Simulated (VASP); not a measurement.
# In2O3 (R-3c) in VASP: a series of runs, part 2 of 2

VASP 6.6.1.

**4. Single point, LDA**

This run uses another cell than the first one, of 12.38 Å³/atom.

INCAR reads:

```
ALGO = Normal
EDIFF = 1E-6
ENCUT = 520
GGA = CA
ISIF = 2
ISMEAR = 0
LASPH = True
LCHARG = False
LREAL = False
LWAVE = False
NBANDS = 55
NELM = 80
PREC = Accurate
SIGMA = 0.02
```

KPOINTS reads:

```
k-points
0
Gamma
  6 6 6
```

POSCAR reads:

```
In2O3
1.0
    2.7308926294      1.5766815947      4.7907162607
   -2.7308926294      1.5766815947      4.7907162607
    0.0000000000     -3.1533631895      4.7907162607
In O
4 6
Direct
    0.3576778378      0.3576778378      0.3576778378
    0.1423221622      0.1423221622      0.1423221622
    0.6423221622      0.6423221622      0.6423221622
    0.8576778378      0.8576778378      0.8576778378
    0.5455327437      0.9544672563      0.2500000000
    0.2500000000      0.5455327437      0.9544672563
    0.9544672563      0.2500000000      0.5455327437
    0.4544672563      0.0455327437      0.7500000000
    0.7500000000      0.4544672563      0.0455327437
    0.0455327437      0.7500000000      0.4544672563
```

Potentials or basis: VASP PAW LDA potentials, release 64 (In_d, O).

Started as:

```
> cat potpaw_LDA.64/In_d/POTCAR potpaw_LDA.64/O/POTCAR > POTCAR
> mpirun -np 1 vasp_std > vasp.out
```

OUTCAR:

```text
EDIFF = 1E-6
   ENCUT = 520
   GGA = CA
   ISIF = 2
   ISMEAR = 0
   LASPH = True
   LREAL = False
   NELM = 80
   PREC = Accurate

 ion  position               nearest neighbor table
   1  0.358  0.358  0.358-  10 2.11   9 2.11   8 2.11   5 2.24   7 2.24   6 2.24   2 3.10   3 3.23
                             3 3.23   3 3.23   2 3.58   2 3.58   2 3.58   4 3.96   4 3.96   4 3.96
   2  0.142  0.142  0.142-   9 2.11  10 2.11   8 2.11   5 2.24   6 2.24   7 2.24   1 3.10   4 3.23
                             4 3.23   4 3.23   1 3.58   1 3.58   1 3.58   3 3.96   3 3.96   3 3.96
   3  0.642  0.642  0.642-   7 2.11   6 2.11   5 2.11   8 2.24  10 2.24   9 2.24   4 3.10   1 3.23
                             1 3.23   1 3.23   4 3.58   4 3.58   4 3.58   2 3.96   2 3.96   2 3.96
   4  0.858  0.858  0.858-   6 2.11   7 2.11   5 2.11   8 2.24   9 2.24  10 2.24   3 3.10   2 3.23
                             2 3.23   2 3.23   3 3.58   3 3.58   3 3.58   1 3.96   1 3.96   1 3.96
   5  0.546  0.954  0.250-   3 2.11   4 2.11   1 2.24   2 2.24
   6  0.250  0.546  0.954-   4 2.11   3 2.11   2 2.24   1 2.24
   7  0.954  0.250  0.546-   3 2.11   4 2.11   1 2.24   2 2.24
   8  0.454  0.046  0.750-   1 2.11   2 2.11   3 2.24   4 2.24
   9  0.750  0.454  0.046-   2 2.11   1 2.11   4 2.24   3 2.24
  10  0.046  0.750  0.454-   1 2.11   2 2.11   3 2.24   4 2.24

  LATTYP: Found a trigonal (rhomboedric) cell.
 ALAT       =     5.7353867956
 COS(alpha) =     0.5465662713

  Lattice vectors:

 A1 = (   2.7308926294,   1.5766815947,   4.7907162607)
 A2 = (  -2.7308926294,   1.5766815947,   4.7907162607)
 A3 = (   0.0000000000,  -3.1533631895,   4.7907162607)

Analysis of symmetry for initial positions (statically):
=====================================================================
 Subroutine PRICEL returns:
 Original cell was already a primitive cell.

 Routine SETGRP: Setting up the symmetry group for a
 trigonal (rhombohedral) supercell.

 Subroutine GETGRP returns: Found 12 space group operations
 (whereof  6 operations were pure point group operations)
 out of a pool of 12 trial point group operations.

The static configuration has the point symmetry S_6 .
 The point group associated with its full space group is D_3d.

Analysis of symmetry for dynamics (positions and initial velocities):
=====================================================================
 Subroutine PRICEL returns:
 Original cell was already a primitive cell.

 Routine SETGRP: Setting up the symmetry group for a
 trigonal (rhombohedral) supercell.

 Subroutine GETGRP returns: Found 12 space group operations
 (whereof  6 operations were pure point group operations)
 out of a pool of 12 trial point group operations.

The dynamic configuration has the point symmetry S_6 .
 The point group associated with its full space group is D_3d.

 Subroutine INISYM returns: Found 12 space group operations
 (whereof  6 operations are pure point group operations),
 and found     1 'primitive' translations

----------------------------------------------------------------------------------------

                                     Primitive cell

  volume of cell :     123.7657

  direct lattice vectors                    reciprocal lattice vectors
     2.730892629  1.576681595  4.790716261     0.183090318  0.105707244  0.069579018
    -2.730892629  1.576681595  4.790716261    -0.183090318  0.105707244  0.069579018
     0.000000000 -3.153363189  4.790716261     0.000000000 -0.211414489  0.069579018

[... 85 lines left out ...]
   dimension x,y,z NGXF=    96 NGYF=   96 NGZF=   96
   ions per type =               4   6
   NGX,Y,Z   is equivalent  to a cutoff of  13.91, 13.91, 13.91 a.u.
   NGXF,Y,Z  is equivalent  to a cutoff of  27.83, 27.83, 27.83 a.u.
 SYSTEM =  unknown system
   PREC   = accura    normal or accurate (medium, high low for compatibility)
   ISTART =      0    job   : 0-new  1-cont  2-samecut
   ICHARG =      2    charge: 1-file 2-atom 10-const
   ISPIN  =      1    spin polarized calculation?
   LNONCOLLINEAR =      F non collinear calculations
   LSORBIT =      F    spin-orbit coupling
   LASPH  =      T    aspherical Exc in radial PAW
   ENCUT  =  520.0 eV  38.22 Ry    6.18 a.u.  10.66 10.66 10.66*2*pi/ulx,y,z
   NELM   =     80;   NELMIN=  2; NELMDL= -5     # of ELM steps
   EDIFF  = 0.1E-05   stopping-criterion for ELM
   LREAL  =      F    real-space projection
   EDIFFG = 0.1E-04   stopping-criterion for IOM
   NSW    =      0    number of steps for IOM
   IBRION =     -1    ionic relax: 0-MD 1-quasi-New 2-CG
   NFREE  =      0    steps in history (QN), initial steepest desc. (CG)
   ISIF   =      2    stress and relaxation
   ISYM   =      2    0-nonsym 1-usesym 2-fastsym
   POTIM  = 0.5000    time-step for ionic-motion
   TEBEG  =    0.0;   TEEND  =   0.0 temperature during run
   PSTRESS=    0.0 pullay stress
   NELECT =      88.0000    total number of electrons
   NUPDOWN=      -1.0000    fix difference up-down
   EMIN   =  10.00;   EMAX   =-10.00  energy-range for DOS
   EFERMI =   0.00;   METHOD = LEGACY
   ISMEAR =     0;   SIGMA  =   0.02  broadening in eV -4-tet -1-fermi 0-gaus
   EFERMI_NEDOS =   21; number of points for ismear=-14 and -15
   IALGO  =     38    algorithm
   IMIX   =      4    mixing-type and parameters
     AMIX     =   0.40;   BMIX     =  1.00
     AMIX_MAG =   1.60;   BMIX_MAG =  1.00
  volume/ion in A,a.u.               =      12.38        83.52
  Fermi-wavevector in a.u.,A,eV,Ry     =   1.461175  2.761221 29.048885  2.135033
  Thomas-Fermi vector in A             =   2.577538
   LORBIT       =      0    0 simple, 1 ext, 2 COOP (PROOUT), +10 PAW based schemes
   GGA     = CA    functional components
   LHFCALC =     F    Hartree Fock is set to
   AEXX    =    0.0000 exact exchange contribution
   IVDW    =     0    specifies the selected vdW correction
   LEPSILON=     F    determine dielectric tensor
   LRPA    =     F    only Hartree local field effects (RPA)
 non-spin polarized calculation
 Gauss-broadening in eV      SIGMA  =   0.02
  energy-cutoff  :      520.00
  volume of cell :      123.77
 maximum number of plane-waves:      3354
 NGX is ok and might be reduce to    48
   NGX = 21   NGY = 21   NGZ = 21

 number of electron      87.9999994 magnetization

 Free energy of the ion-electron system (eV)
  ---------------------------------------------------
  ext. energy  EPLUGINS =         0.00000000
  ---------------------------------------------------
  free energy    TOTEN  =       -63.66200287 eV

  energy without entropy =      -63.66200287  energy(sigma->0) =      -63.66200287

 E-fermi :   5.6750     XC(G=0): -11.8572

 val. band max:        5.5448311916   @ k =   0.3333   0.0000  -0.0000
 cond. band min:       6.8573067423   @ k =   0.0000   0.0000   0.0000
 fundamental gap:      1.3124755507
 Fermi energy:         5.6750152482

 k-point     1 :       0.0000    0.0000    0.0000
  band No.  band energies     occupation
      1     -12.0150      2.00000
      2     -11.0359      2.00000
      3     -11.0359      2.00000
      4     -10.7923      2.00000
      5     -10.7923      2.00000
      6     -10.6932      2.00000
[... 1381 lines left out ...]
     54      16.0128      0.00000
     55      16.7268      0.00000

 [... further k-points ...]

------------------------ aborting loop because EDIFF is reached ----------------------------------------

  FORCE on cell =-STRESS in cart. coord.  units (eV):
  Direction    XX          YY          ZZ          XY          YZ          ZX
  --------------------------------------------------------------------------------------
  -------------------------------------------------------------------------------------
  Total        0.6190524      0.6190524      0.4862518     -0.0000000     -0.0000000      0.0000000
  in kB        8.0137845      8.0137845      6.2946486     -0.0000000     -0.0000000      0.0000000
  external PRESSURE =       7.4407392 kB  Pullay stress =       0.0000000 kB

 VOLUME and BASIS-vectors are now :
 -----------------------------------------------------------------------------
  energy-cutoff  :      520.00
  volume of cell :      123.77
      direct lattice vectors                 reciprocal lattice vectors
     2.730892629  1.576681595  4.790716261     0.183090318  0.105707244  0.069579018
    -2.730892629  1.576681595  4.790716261    -0.183090318  0.105707244  0.069579018
     0.000000000 -3.153363189  4.790716261     0.000000000 -0.211414489  0.069579018

 POSITION                                       TOTAL-FORCE (eV/Angst)
 -----------------------------------------------------------------------------------
      0.00000     -0.00000      5.14060         0.000000     -0.000000      0.000082
      0.00000     -0.00000      2.04548         0.000000      0.000000     -0.000082
      0.00000     -0.00000      9.23155         0.000000      0.000000     -0.000082
      0.00000     -0.00000     12.32667         0.000000     -0.000000      0.000082
     -1.11676      1.57668      8.38375        -0.004562     -0.000000     -0.000000
     -0.80707     -1.75548      8.38375         0.002281     -0.003950      0.000000
      1.92382      0.17880      8.38375         0.002281      0.003950      0.000000
      1.11676     -1.57668      5.98840         0.004562      0.000000     -0.000000
      0.80707      1.75548      5.98840        -0.002281      0.003950      0.000000
     -1.92382     -0.17880      5.98840        -0.002281     -0.003950      0.000000
 -----------------------------------------------------------------------------------
    total drift:                                0.000000      0.000000      0.000000

  FREE ENERGIE OF THE ION-ELECTRON SYSTEM (eV)
  ---------------------------------------------------
  free  energy   TOTEN  =       -63.6620028697 eV

  energy  without entropy=      -63.6620028697  energy(sigma->0) =      -63.66200287
```

Run time: 10 min. Hardware: 1 thread of AMD EPYC 7R13, shared host; peak memory 0.31 GiB.

What came out:

```
Free energy            : -63.6620 eV
Pressure               : 0.7 GPa
Largest force          : 0.005 eV/Å
Band gap on the k mesh : 1.31 eV (least direct gap 1.34 eV)
```

Forces in eV/Å, atoms in the order of the input:
```
In   0.000  0.000  0.000
In   0.000  0.000  0.000
In   0.000  0.000  0.000
In   0.000  0.000  0.000
O   -0.005  0.000  0.000
O    0.002 -0.004  0.000
O    0.002  0.004  0.000
O    0.005  0.000  0.000
O   -0.002  0.004  0.000
O   -0.002 -0.004  0.000
```

Levels at points of the mesh, in eV from the valence-band top:
```csv
k point,band 42,band 43,band 44,band 45,band 46,band 47
"(0.00, 0.00, 0.00)",-0.28,-0.03,-0.03,1.31,5.41,6.26
"(0.50, 0.00, 0.00)",-0.75,-0.07,-0.07,4.99,4.99,5.86
"(0.50, 0.50, 0.00)",-0.34,-0.08,-0.04,5.25,5.52,6.46
"(0.50, 0.50, 0.50)",-0.20,-0.20,-0.20,4.42,4.42,7.21
```

Caveat: spin-orbit coupling is left out, which moves the levels of the heavy elements.

**5. The runs side by side**

```tsv
cell	gap on the mesh (eV)	pressure (GPa)
a = 5.573 Å, angles 57.8°, 10 atoms, atomic positions A	1.67	13.2
a = 5.658 Å, angles 57.3°, 10 atoms, atomic positions B	1.49	6.6
a = 5.735 Å, angles 56.9°, 10 atoms, atomic positions C	1.31	0.7
```

Alike in all rows: task single point; level LDA; potentials or basis VASP PAW LDA potentials, release 64 (In_d, O); no spin polarisation; k mesh 6 × 6 × 6; cutoff (eV) 520; smearing gaussian 0.02 eV.

Caveats: spin-orbit coupling is left out, which moves the levels of the heavy elements; the cell stands under pressure (at least some runs).

Total energies depend on the potentials used, so only differences within one code and one set of settings carry meaning.

**6. How close it comes**

Step 4. A measured gap of In2O3 is 3.08 eV (optical; powder; “Fabrication and performance enhancement of an In2O3/BiVO4 heterojunction for N-butanol gas sensing applications”, 2024, pmc:11650617); the calculated 1.31 eV misses it by -1.77 eV. So large a miss can be the level of theory's own, or it may mean another phase, state or a wrong row. Spin-orbit coupling on In is left out. The value is that of LDA on a finite k mesh, which can miss the band edges, without temperature or zero-point motion. Semilocal functionals fall short of measured gaps as a rule.
